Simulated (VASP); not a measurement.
Set up this calculation in VASP 6.6.1, as the native input.

* Task: relaxation of cell and atoms
* Functional: PBE
* Potentials or basis: VASP PAW PBE potentials, release 64 (Nd_3, Y_sv, Cl), 4f in core
* Cutoff: 500 eV
* k mesh: 4 × 4 × 3
* Occupations: gaussian, width 0.2 eV
* Spin: no spin polarisation
* Dipole correction: no
* Further INCAR settings: ALGO = Normal; EDIFF = 1e-07; IBRION = 2; EDIFFG = -0.08; NSW = 36; ISIF = 3

The structure of Nd2Y2Cl lies in POSCAR:

```
Nd2Y2Cl
1.0
    5.0090307800      0.0000000000      0.0000000000
   -2.5045153900      4.3379479000      0.0000000000
    0.0000000000      0.0000000000      6.2340334400
Nd Y Cl
2 2 1
Direct
    0.3333333300      0.6666666700      0.2437167600
    0.6666666700      0.3333333300      0.2437167600
    0.3333333300      0.6666666700      0.8725689900
    0.6666666700      0.3333333300      0.8725689900
    0.0000000000      0.0000000000      0.3204962600
```

The cell was generated, and may not be a known phase.

The input as run:

INCAR

```
PREC     = Accurate       # precision mode
ENCUT    = 500            # plane-wave cutoff, eV
EDIFF    = 1E-7           # SCF threshold, eV
ISMEAR   = 0              # smearing method
SIGMA    = 0.2            # smearing width, eV
LREAL    = False          # projectors in reciprocal space
LASPH    = True           # aspherical terms in the spheres
NELM     = 200            # most SCF steps
ALGO     = Normal         # electronic algorithm
ISIF     = 3              # what is computed and relaxed
LWAVE    = False          # write WAVECAR
LCHARG   = False          # write CHGCAR
GGA      = PE             # functional
IBRION   = 2              # ionic algorithm
NSW      = 36             # ionic steps
EDIFFG   = -0.08          # ionic threshold
GGA_COMPAT= False        
NELMIN   = 4            
LMAXMIX  = 6              # l up to which the mixer works
```

KPOINTS

```
Automatic mesh
0
Gamma
  4 4 3
```

Potentials or basis: VASP PAW PBE potentials, release 64 (Nd_3, Y_sv, Cl), 4f in core.

The run is started by

```bash
$ cat potpaw_PBE.64/Nd_3/POTCAR potpaw_PBE.64/Y_sv/POTCAR potpaw_PBE.64/Cl/POTCAR > POTCAR
$ mpirun -np 1 vasp_std > vasp.out
```

It gave:

- Relaxed volume: 36.94 Å³/atom
- Relaxed cell: a = 5.757 Å, b = 5.757 Å, c = 6.435 Å, α = 90.00°, β = 90.00°, γ = 120.00°
- Space group after relaxing (to 0.1 Å): P6mm (No. 183)
- Energy gained by relaxing: 860.1 meV/atom
- Ionic steps: 12
- Pressure after relaxing: 0.1 GPa
- Largest force after relaxing: 0.026 eV/Å
- Band gap on the k mesh: zero (an odd number of electrons rules out a gap without spin polarisation)

Caveat: the k points lie up to 0.33 Å⁻¹ apart in the final cell, too coarse for converged energies and pressures of a metal; the volume moved by over 15 % at a fixed basis, so the end points are rough; spin-orbit coupling is left out, which moves the levels of the heavy elements; the 4f electrons are frozen in the core, so they carry no moment and show no levels; the run has no spin polarisation.

It took 11 min on 1 thread of Intel(R) Xeon(R) 6975P-C (Granite Rapids), on a shared host, peak memory 0.29 GiB.
